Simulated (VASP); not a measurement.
Wanted: the native input for a VASP 6.6.1 run.

```yaml
Task: single point
Functional: LDA
Potentials_or_basis: VASP PAW LDA potentials, release 64 (Al)
Cutoff: 500 eV
k_mesh: 19 × 19 × 19
Occupations: fermi-dirac, width 0.08 eV
Spin: no spin polarisation
Dipole_correction: no
Further_INCAR_settings: ALGO = Normal; EDIFF = 1e-06; NBANDS = 8
```

The structure of Al lies in POSCAR:

```
Al
1.0
    0.0000000000      1.9915896829      1.9915896829
    1.9915896829      0.0000000000      1.9915896829
    1.9915896829      1.9915896829      0.0000000000
Al
1
Direct
    0.0000000000      0.0000000000      0.0000000000
```

The input as run:

INCAR

```
PREC     = Accurate       # precision mode
ENCUT    = 500            # plane-wave cutoff, eV
EDIFF    = 1E-6           # SCF threshold, eV
ISMEAR   = -1             # smearing method
SIGMA    = 0.08           # smearing width, eV
LREAL    = False          # projectors in reciprocal space
LASPH    = True           # aspherical terms in the spheres
NELM     = 120            # most SCF steps
ALGO     = Normal         # electronic algorithm
ISIF     = 2              # what is computed and relaxed
LWAVE    = False          # write WAVECAR
LCHARG   = False          # write CHGCAR
GGA      = CA             # functional
NBANDS   = 8              # bands
GGA_COMPAT= False
```

KPOINTS

```
regular mesh
0
Gamma
  19 19 19
```

Potentials or basis: VASP PAW LDA potentials, release 64 (Al).

Launch:

```console
$ cat potpaw_LDA.64/Al/POTCAR > POTCAR
$ mpirun -np 1 vasp_std > vasp.out
```

Results of the run:

| Quantity | Value |
| --- | --- |
| Pressure | 0.1 GPa |
| Band gap on the k mesh | zero (an odd number of electrons rules out a gap without spin polarisation) |

It took 12 s on 1 thread of Intel Xeon 8481C, with other jobs on the host, peak memory 0.14 GiB.
